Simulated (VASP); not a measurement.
# Be2Sn (Fm-3m) in VASP: further runs, part 2 of 2

VASP 6.6.1. Earlier steps stand in the parts before.

## Step 3: Single point, PBE

Contents of INCAR:

```
SYSTEM = Be2Sn
PREC = Accurate
ENCUT = 600
EDIFF = 1E-6
ISMEAR = 0
SIGMA = 0.001
LREAL = .False.
LASPH = .True.
NELM = 120
ALGO = Normal
ISIF = 2
LWAVE = .False.
LCHARG = .False.
GGA = PE
NBANDS = 16
GGA_COMPAT = .False.
```

Contents of KPOINTS:

```
Automatic mesh
0
Gamma
  6 6 6
  0 0 0
```

Contents of POSCAR:

```
Be2Sn
1.0
    0.0000000000      2.9015655568      2.9015655568
    2.9015655568      0.0000000000      2.9015655568
    2.9015655568      2.9015655568      0.0000000000
Sn Be
1 2
Direct
    0.0000000000      0.0000000000      0.0000000000
    0.2500000000      0.2500000000      0.2500000000
    0.7500000000      0.7500000000      0.7500000000
```

Potentials or basis: VASP PAW PBE potentials, release 64 (Sn_d, Be).

Command:

```bash
$ cat potpaw_PBE.64/Sn_d/POTCAR potpaw_PBE.64/Be/POTCAR > POTCAR
$ mpirun -np 1 vasp_std > vasp.out
```

OUTCAR:

```text
SYSTEM = Be2Sn
   PREC = Accurate
   ENCUT = 600
   EDIFF = 1E-6
   ISMEAR = 0
   LREAL = .False.
   LASPH = .True.
   NELM = 120
   ISIF = 2
   GGA = PE

 ion  position               nearest neighbor table
   1  0.000  0.000  0.000-   2 2.51   3 2.51   3 2.51   3 2.51   3 2.51   2 2.51   2 2.51   2 2.51

   2  0.250  0.250  0.250-   1 2.51   1 2.51   1 2.51   1 2.51
   3  0.750  0.750  0.750-   1 2.51   1 2.51   1 2.51   1 2.51

  LATTYP: Found a face centered cubic cell.
 ALAT       =     5.8031311136

  Lattice vectors:

 A1 = (   0.0000000000,   2.9015655568,   2.9015655568)
 A2 = (   2.9015655568,   0.0000000000,   2.9015655568)
 A3 = (   2.9015655568,   2.9015655568,   0.0000000000)

Analysis of symmetry for initial positions (statically):
=====================================================================
 Subroutine PRICEL returns:
 Original cell was already a primitive cell.

 Routine SETGRP: Setting up the symmetry group for a
 face centered cubic supercell.

 Subroutine GETGRP returns: Found 48 space group operations
 (whereof 48 operations were pure point group operations)
 out of a pool of 48 trial point group operations.

The static configuration has the point symmetry O_h .

Analysis of symmetry for dynamics (positions and initial velocities):
=====================================================================
 Subroutine PRICEL returns:
 Original cell was already a primitive cell.

 Routine SETGRP: Setting up the symmetry group for a
 face centered cubic supercell.

 Subroutine GETGRP returns: Found 48 space group operations
 (whereof 48 operations were pure point group operations)
 out of a pool of 48 trial point group operations.

The dynamic configuration has the point symmetry O_h .

 Subroutine INISYM returns: Found 48 space group operations
 (whereof 48 operations are pure point group operations),
 and found     1 'primitive' translations

----------------------------------------------------------------------------------------

                                     Primitive cell

  volume of cell :      48.8570

  direct lattice vectors                    reciprocal lattice vectors
     0.000000000  2.901565557  2.901565557    -0.172320766  0.172320766  0.172320766
     2.901565557  0.000000000  2.901565557     0.172320766 -0.172320766  0.172320766
     2.901565557  2.901565557  0.000000000     0.172320766  0.172320766 -0.172320766

  length of vectors
     4.103433363  4.103433363  4.103433363     0.298468322  0.298468322  0.298468322

  position of ions in fractional coordinates (direct lattice)
     0.000000000  0.000000000  0.000000000
     0.250000000  0.250000000  0.250000000
     0.750000000  0.750000000  0.750000000

  ion indices of the primitive-cell ions
   primitive index   ion index
                 1           1
                 2           2
                 3           3

----------------------------------------------------------------------------------------

 KPOINTS: Automatic mesh

Automatic generation of k-mesh.
 Grid dimensions read from file:
 generate k-points for:    6    6    6

 Generating k-lattice:

  Cartesian coordinates                     Fractional coordinates (reciprocal lattice)
    -0.028720128  0.028720128  0.028720128     0.166666667  0.000000000  0.000000000
     0.028720128 -0.028720128  0.028720128     0.000000000  0.166666667  0.000000000
     0.028720128  0.028720128 -0.028720128     0.000000000  0.000000000  0.166666667

  Length of vectors
     0.049744720  0.049744720  0.049744720

  Shift w.r.t. Gamma in fractional coordinates (k-lattice)
     0.000000000  0.000000000  0.000000000

 Subroutine IBZKPT returns following result:
 ===========================================

 Found     16 irreducible k-points:

 Following reciprocal coordinates:
            Coordinates               Weight
  0.000000  0.000000  0.000000      1.000000
  0.166667  0.000000  0.000000      8.000000
  0.333333  0.000000  0.000000      8.000000
  0.500000  0.000000  0.000000      4.000000
  0.166667  0.166667  0.000000      6.000000
  0.333333  0.166667  0.000000     24.000000
[... 8 lines left out ...]
 -0.333333  0.333333  0.166667     24.000000
 -0.333333  0.500000  0.166667     12.000000
   k-points           NKPTS =     16   k-points in BZ     NKDIM =     16   number of bands    NBANDS=     16
   number of dos      NEDOS =    301   number of ions     NIONS =      3
   total plane-waves  NPLWV =  46656
   dimension x,y,z NGX =    36 NGY =   36 NGZ =   36
   dimension x,y,z NGXF=    72 NGYF=   72 NGZF=   72
   ions per type =               1   2
   NGX,Y,Z   is equivalent  to a cutoff of  14.58, 14.58, 14.58 a.u.
   NGXF,Y,Z  is equivalent  to a cutoff of  29.17, 29.17, 29.17 a.u.
 SYSTEM =  Be2Sn
   PREC   = accura    normal or accurate (medium, high low for compatibility)
   ISTART =      0    job   : 0-new  1-cont  2-samecut
   ICHARG =      2    charge: 1-file 2-atom 10-const
   ISPIN  =      1    spin polarized calculation?
   LNONCOLLINEAR =      F non collinear calculations
   LSORBIT =      F    spin-orbit coupling
   LASPH  =      T    aspherical Exc in radial PAW
   ENCUT  =  600.0 eV  44.10 Ry    6.64 a.u.   8.20  8.20  8.20*2*pi/ulx,y,z
   NELM   =    120;   NELMIN=  2; NELMDL= -5     # of ELM steps
   EDIFF  = 0.1E-05   stopping-criterion for ELM
   LREAL  =      F    real-space projection
   EDIFFG = 0.1E-04   stopping-criterion for IOM
   NSW    =      0    number of steps for IOM
   IBRION =     -1    ionic relax: 0-MD 1-quasi-New 2-CG
   NFREE  =      0    steps in history (QN), initial steepest desc. (CG)
   ISIF   =      2    stress and relaxation
   ISYM   =      2    0-nonsym 1-usesym 2-fastsym
   POTIM  = 0.5000    time-step for ionic-motion
   TEBEG  =    0.0;   TEEND  =   0.0 temperature during run
   PSTRESS=    0.0 pullay stress
   NELECT =      18.0000    total number of electrons
   NUPDOWN=      -1.0000    fix difference up-down
   EMIN   =  10.00;   EMAX   =-10.00  energy-range for DOS
   EFERMI =   0.00;   METHOD = LEGACY
   ISMEAR =     0;   SIGMA  =   0.00  broadening in eV -4-tet -1-fermi 0-gaus
   EFERMI_NEDOS =   21; number of points for ismear=-14 and -15
   IALGO  =     38    algorithm
   IMIX   =      4    mixing-type and parameters
     AMIX     =   0.40;   BMIX     =  1.00
     AMIX_MAG =   1.60;   BMIX_MAG =  1.00
  volume/ion in A,a.u.               =      16.29       109.90
  Fermi-wavevector in a.u.,A,eV,Ry     =   1.173609  2.217799 18.740081  1.377357
  Thomas-Fermi vector in A             =   2.310019
   LORBIT       =      0    0 simple, 1 ext, 2 COOP (PROOUT), +10 PAW based schemes
   GGA     = PE    functional components
   LHFCALC =     F    Hartree Fock is set to
   AEXX    =    0.0000 exact exchange contribution
   IVDW    =     0    specifies the selected vdW correction
   LEPSILON=     F    determine dielectric tensor
   LRPA    =     F    only Hartree local field effects (RPA)
 non-spin polarized calculation
 Gauss-broadening in eV      SIGMA  =   0.00
  energy-cutoff  :      600.00
  volume of cell :       48.86
 maximum number of plane-waves:      1660
 NGX is ok and might be reduce to    36

 number of electron      18.0000002 magnetization

 Free energy of the ion-electron system (eV)
  ---------------------------------------------------
  ext. energy  EPLUGINS =         0.00000000
  ---------------------------------------------------
  free energy    TOTEN  =        -9.69013501 eV

  energy without entropy =       -9.69010366  energy(sigma->0) =       -9.69011934

 E-fermi :   6.6445     XC(G=0):  -9.8541

 val. band max:        6.6125966760   @ k =   0.3333   0.3333   0.0000
 cond. band min:       6.6444983665   @ k =  -0.1667   0.1667   0.0000
 fundamental gap:      0.0319016906
 Fermi energy:         6.6444983665

 k-point     1 :       0.0000    0.0000    0.0000
  band No.  band energies     occupation
      1     -14.7198      2.00000
      2     -14.7198      2.00000
      3     -14.7198      2.00000
      4     -14.6316      2.00000
      5     -14.6316      2.00000
      6      -4.3500      2.00000
[... 8 lines left out ...]
     15      12.3045      0.00000
     16      12.3045      0.00000
[... 267 lines left out ...]
 k-point    16 :      -0.3333    0.5000    0.1667
  band No.  band energies     occupation
      1     -14.7167      2.00000
      2     -14.6899      2.00000
      3     -14.6763      2.00000
      4     -14.6433      2.00000
      5     -14.6217      2.00000
      6      -1.2804      2.00000
[... 8 lines left out ...]
     15      14.3162      0.00000
     16      17.8546      0.00000

------------------------ aborting loop because EDIFF is reached ----------------------------------------

  FORCE on cell =-STRESS in cart. coord.  units (eV):
  Direction    XX          YY          ZZ          XY          YZ          ZX
  --------------------------------------------------------------------------------------
  -------------------------------------------------------------------------------------
  Total        0.0973929      0.0973929      0.0973929      0.0000000      0.0000000     -0.0000000
  in kB        3.1938218      3.1938218      3.1938218      0.0000000      0.0000000     -0.0000000
  external PRESSURE =       3.1938218 kB  Pullay stress =       0.0000000 kB

 VOLUME and BASIS-vectors are now :
 -----------------------------------------------------------------------------
  energy-cutoff  :      600.00
  volume of cell :       48.86
      direct lattice vectors                 reciprocal lattice vectors
     0.000000000  2.901565557  2.901565557    -0.172320766  0.172320766  0.172320766
     2.901565557  0.000000000  2.901565557     0.172320766 -0.172320766  0.172320766
     2.901565557  2.901565557  0.000000000     0.172320766  0.172320766 -0.172320766

 POSITION                                       TOTAL-FORCE (eV/Angst)
 -----------------------------------------------------------------------------------
      0.00000      0.00000      0.00000        -0.000000     -0.000000     -0.000000
      1.45078      1.45078      1.45078         0.000000      0.000000     -0.000000
      4.35235      4.35235      4.35235         0.000000     -0.000000      0.000000
 -----------------------------------------------------------------------------------
    total drift:                               -0.000000      0.000000      0.000000

  FREE ENERGIE OF THE ION-ELECTRON SYSTEM (eV)
  ---------------------------------------------------
  free  energy   TOTEN  =        -9.6901350070 eV

  energy  without entropy=       -9.6901036631  energy(sigma->0) =       -9.69011934
```

stdout:

```text
POSCAR found type information on POSCAR SnBe
 POSCAR found :  2 types and       3 ions
 scaLAPACK will be used
 LDA part: xc-table for (Slater+PW92), standard interpolation
 POSCAR, INCAR and KPOINTS ok, starting setup
 FFT: planning ... GRIDC
 FFT: planning ... GRID_SOFT
 FFT: planning ... GRID
 WAVECAR not read
 entering main loop
```

It took 16 s on 1 thread of Intel Xeon 8481C, shared host; peak memory 0.2 GiB.

What came out:

```yaml
Free_energy: -9.6901 eV
Pressure: 0.3 GPa
Band_gap_on_the_k_mesh: zero (bands 9 and 10 overlap by 1.26 eV)
```

Caveat: the structure was generated, so it needn't be the stable form of Be2Sn; spin-orbit coupling is left out, which moves the levels of the heavy elements.

## Step 4: Single point, PBE, collinear spin, zero start

Contents of INCAR:

```
SYSTEM = Be2Sn
  PREC = Accurate
  ENCUT = 600
  EDIFF = 1E-6
  ISMEAR = -1
  SIGMA = 0.02
  LREAL = .False.
  LASPH = .True.
  NELM = 200
  ALGO = Normal
  ISIF = 2
  LWAVE = .False.
  LCHARG = .False.
  ISPIN = 2
  MAGMOM = 0 0 0
  LORBIT = 11
  GGA = PE
  NBANDS = 20
  GGA_COMPAT = .False.
```

Contents of KPOINTS:

```
regular mesh
0
Gamma
  6 6 6
  0 0 0
```

POSCAR is that of step 3.

Potentials or basis: VASP PAW PBE potentials, release 64 (Sn_d, Be).

Command:

```bash
$ cat potpaw_PBE.64/Sn_d/POTCAR potpaw_PBE.64/Be/POTCAR > POTCAR
$ mpirun -np 1 vasp_std > vasp.out
```

OUTCAR:

```text
SYSTEM = Be2Sn
   PREC = Accurate
   ENCUT = 600
   EDIFF = 1E-6
   ISMEAR = -1
   LREAL = .False.
   LASPH = .True.
   NELM = 200
   ISIF = 2
   ISPIN = 2
   LORBIT = 11
   GGA = PE

 ion  position               nearest neighbor table
   1  0.000  0.000  0.000-   2 2.51   3 2.51   3 2.51   3 2.51   3 2.51   2 2.51   2 2.51   2 2.51

   2  0.250  0.250  0.250-   1 2.51   1 2.51   1 2.51   1 2.51
   3  0.750  0.750  0.750-   1 2.51   1 2.51   1 2.51   1 2.51

  LATTYP: Found a face centered cubic cell.
 ALAT       =     5.8031311136

  Lattice vectors:

 A1 = (   0.0000000000,   2.9015655568,   2.9015655568)
 A2 = (   2.9015655568,   0.0000000000,   2.9015655568)
 A3 = (   2.9015655568,   2.9015655568,   0.0000000000)

Analysis of symmetry for initial positions (statically):
=====================================================================
 Subroutine PRICEL returns:
 Original cell was already a primitive cell.

[... 924 lines left out ...]
     20      20.8868      0.00000

------------------------ aborting loop because EDIFF is reached ----------------------------------------

  FORCE on cell =-STRESS in cart. coord.  units (eV):
  Direction    XX          YY          ZZ          XY          YZ          ZX
  --------------------------------------------------------------------------------------
  -------------------------------------------------------------------------------------
  Total        0.0899996      0.0899996      0.0899996      0.0000000      0.0000000      0.0000000
  in kB        2.9513712      2.9513712      2.9513712      0.0000000      0.0000000      0.0000000
  external PRESSURE =       2.9513712 kB  Pullay stress =       0.0000000 kB

 VOLUME and BASIS-vectors are now :
 -----------------------------------------------------------------------------
  energy-cutoff  :      600.00
  volume of cell :       48.86
      direct lattice vectors                 reciprocal lattice vectors
     0.000000000  2.901565557  2.901565557    -0.172320766  0.172320766  0.172320766
     2.901565557  0.000000000  2.901565557     0.172320766 -0.172320766  0.172320766
     2.901565557  2.901565557  0.000000000     0.172320766  0.172320766 -0.172320766

 POSITION                                       TOTAL-FORCE (eV/Angst)
 -----------------------------------------------------------------------------------
      0.00000      0.00000      0.00000        -0.000000      0.000000      0.000000
      1.45078      1.45078      1.45078         0.000000     -0.000000      0.000000
      4.35235      4.35235      4.35235        -0.000000      0.000000     -0.000000
 -----------------------------------------------------------------------------------
    total drift:                               -0.000000      0.000000      0.000000

  FREE ENERGIE OF THE ION-ELECTRON SYSTEM (eV)
  ---------------------------------------------------
  free  energy   TOTEN  =        -9.6920957047 eV

  energy  without entropy=       -9.6895111256  energy(sigma->0) =       -9.69080342

 total charge

# of ion       s       p       d       tot
------------------------------------------
    1        1.090   1.567   9.969  12.627
    2        0.363   0.512   0.000   0.876
    3        0.363   0.512   0.000   0.876
--------------------------------------------------
tot          1.817   2.592   9.969  14.378

 magnetization (x)

# of ion       s       p       d       tot
------------------------------------------
    1       -0.000  -0.000  -0.000  -0.000
    2       -0.000   0.000   0.000   0.000
    3       -0.000   0.000   0.000   0.000
--------------------------------------------------
tot         -0.000   0.000  -0.000   0.000
```

stdout:

```text
POSCAR found type information on POSCAR SnBe
 POSCAR found :  2 types and       3 ions
 scaLAPACK will be used
 LDA part: xc-table for (Slater+PW92), standard interpolation
 POSCAR, INCAR and KPOINTS ok, starting setup
 FFT: planning ... GRIDC
 FFT: planning ... GRID_SOFT
 FFT: planning ... GRID
 WAVECAR not read
 entering main loop
```

Run time: 36 s. Hardware: 1 thread of Intel Xeon 8481C, shared host; peak memory 0.25 GiB.

Results:

- Free energy: -9.6921 eV
- Pressure: 0.3 GPa
- Band gap on the k mesh: zero (filled and empty bands overlap)
- Net moment: 0.00 μB per cell
- Valence electrons inside the program's atomic spheres: Sn 12.63; Be 0.88

Levels at points of the mesh, in eV from the Fermi level:
Spin up:
| k point | band 5 | band 6 | band 7 | band 8 | band 9 | band 10 | band 11 | band 12 | band 13 | band 14 |
| --- | --- | --- | --- | --- | --- | --- | --- | --- | --- | --- |
| (0.00, 0.00, 0.00) | -21.28 | -11.01 | 1.00 | 1.00 | 1.00 | 1.24 | 1.24 | 1.24 | 3.91 | 5.07 |
| (0.50, 0.00, 0.00) | -21.28 | -8.91 | -6.46 | -1.01 | -1.01 | 1.72 | 1.72 | 2.01 | 4.27 | 8.72 |
| (0.50, 0.50, 0.00) | -21.27 | -8.03 | -5.89 | -3.27 | -3.27 | -0.26 | 0.89 | 6.93 | 6.93 | 7.96 |
Spin down:
```csv
k point,band 6,band 7,band 8,band 9,band 10,band 11,band 12,band 13
"(0.00, 0.00, 0.00)",-11.01,1.00,1.00,1.00,1.24,1.24,1.24,3.91
"(0.50, 0.00, 0.00)",-8.91,-6.46,-1.01,-1.01,1.72,1.72,2.01,4.27
"(0.50, 0.50, 0.00)",-8.03,-5.89,-3.27,-3.27,-0.26,0.89,6.93,6.93
```

Caveat: the structure was generated, so it needn't be the stable form of Be2Sn; spin-orbit coupling is left out, which moves the levels of the heavy elements.

## Step 5: Overview

| spin | smearing | gap on the mesh (eV) | pressure (GPa) |
| --- | --- | --- | --- |
| off | fermi-dirac 0.02 eV | none | 0.3 |
| off | gaussian 0.001 eV | none | 0.3 |
| collinear, zero start | fermi-dirac 0.02 eV | none | 0.3 |

Alike in all rows: task single point; level PBE; potentials or basis VASP PAW PBE potentials, release 64 (Sn_d, Be); cell as given; k mesh 6 × 6 × 6; cutoff (eV) 600.

Caveats: the structure was generated, so it needn't be the stable form of Be2Sn; spin-orbit coupling is left out, which moves the levels of the heavy elements.

Total energies depend on the potentials used, so only differences within one code and one set of settings carry meaning.

The gap in the log of VASP goes by the Fermi energy; the results here count the filled bands.